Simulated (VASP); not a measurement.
A run of VASP 6.6.1:

File INCAR:

```
ALGO = Normal
EDIFF = 1E-8
ENCUT = 520
GGA = PE
IBRION = 8
ISIF = 2
ISMEAR = 0
LASPH = T
LCHARG = F
LEPSILON = T
LREAL = F
LWAVE = F
NBANDS = 26
NELM = 100
NSW = 1
PREC = Accurate
SIGMA = 0.01
```

The input KPOINTS:

```
k-points
0
Gamma
  12 12 6
```

Contents of POSCAR:

```
ZnO
1.0
    3.2793906907      0.0000000000      0.0000000000
   -1.6396953453      2.8400356471      0.0000000000
    0.0000000000      0.0000000000      5.2932331946
Zn O
2 2
Direct
    0.6666666667      0.3333333333      0.5006044163
    0.3333333333      0.6666666667      0.0006044163
    0.6666666667      0.3333333333      0.8797055837
    0.3333333333      0.6666666667      0.3797055837
```

Potentials or basis: VASP PAW PBE potentials, release 64 (Zn, O).

Launch:

```bash
$ cat potpaw_PBE.64/Zn/POTCAR potpaw_PBE.64/O/POTCAR > POTCAR
$ mpirun -np 1 vasp_std > vasp.out
```

Hardware: 1 thread of Intel Xeon 8259CL, with other jobs on the host.

Problem. Estimate the wall time of this run.

Solution. Wall time 22 min on 1 thread of Intel Xeon 8259CL (shared host), peak memory 1.1 GiB. Counts: scf iterations 174, k points 76.
